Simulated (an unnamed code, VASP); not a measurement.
# Ga2SiS: VASP beside the unnamed code

INCAR

```
SYSTEM = Ga2SiS
PREC = Accurate
ENCUT = 500
EDIFF = 1E-6
ISMEAR = 0
SIGMA = 0.1
LREAL = .FALSE.
LASPH = .TRUE.
NELM = 120
ALGO = Normal
ISIF = 2
LWAVE = .FALSE.
LCHARG = .TRUE.
GGA = PE
LELF = .TRUE.
LVHAR = .TRUE.
NBANDS = 26
GGA_COMPAT = .FALSE.
```

Contents of KPOINTS:

```
Automatic mesh
0
G
  4 4 4
  0 0 0
```

POSCAR

```
Ga2SiS
1.0
    4.0800130082      0.0000000000      0.0000000000
    0.0000000000      4.0800130082      0.0000000000
    0.0000000000      0.0000000000      5.3418214617
Ga Si S
2 1 1
Direct
    0.5000000000      0.0000000000      0.7696945964
    0.0000000000      0.5000000000      0.2303054036
    0.0000000000      0.0000000000      0.0000000000
    0.5000000000      0.5000000000      0.5000000000
```

Input for the unnamed code:

```yaml
crystal:
  lattice:
    - [4.0800130082, 0.0, 0.0]
    - [0.0, 4.0800130082, 0.0]
    - [0.0, 0.0, 5.3418214617]
  atoms:
    - { symbol: Ga, position: [0.5, 0.0, 0.7696945964] }
    - { symbol: Ga, position: [0.0, 0.5, 0.2303054036] }
    - { symbol: Si, position: [0.0, 0.0, 0.0] }
    - { symbol: S, position: [0.5, 0.5, 0.5] }
basis:
  ecutwfc: 420
kpoints:
  mp_grid: { grid: [4, 4, 4] }
hamiltonian:
  xc: pbe
scf:
  occupations: { method: gaussian, width: 0.1 }
  lower_state_search: "off"
output:
  forces: true
  stress: true
  eigenvalues: true
```

Alike in both runs: task single point; functional PBE; k mesh 4 × 4 × 4; occupations gaussian, width 0.1 eV; no spin polarisation.

```csv
,VASP,unnamed code
version,VASP 6.6.1,unnamed code
potentials or method,"VASP PAW PBE potentials, release 64 (Ga_d, Si, S)","scalar-relativistic, plane waves, PAW"
plane-wave cutoff (eV),500,420
valence electrons in the cell,36,36
```

```csv
,VASP,unnamed code,unnamed code less VASP
gap on the k mesh at the Fermi level (eV),0.36,0.37,+0.010
least direct gap on the mesh (eV),0.43,0.44,+0.014
pressure (GPa),0.4,0.4,-0.01
"traceless stress, the component that is largest in VASP (GPa)",-0.09,-0.08,+0.005
rms of the force components (eV/Å),0.011,0.003,-0.0074
```

Atom by atom the forces differ by 0.007 eV/Å (rms over components).

Time and hardware:

|  | VASP | unnamed code |
| --- | --- | --- |
| wall time | not given | 6.9 s |
| run on | 1 core | 1 thread |
| processor | Intel Xeon (Emerald Rapids) | Intel Xeon at 2.5 GHz (Skylake/Cascade Lake) |
| launch command | `mpirun -np 1 vasp_std > vasp.out` | `dft run input.yaml --threads 1 --pin off --max-ram 2560MiB --backend cpu --events-out ev --progress --plain --runs-dir out` |

Each run was timed once on a host shared with other jobs, which can slow it. A time includes anything else that the run computed. The unnamed code was a development build. These times show the scale of the cost.
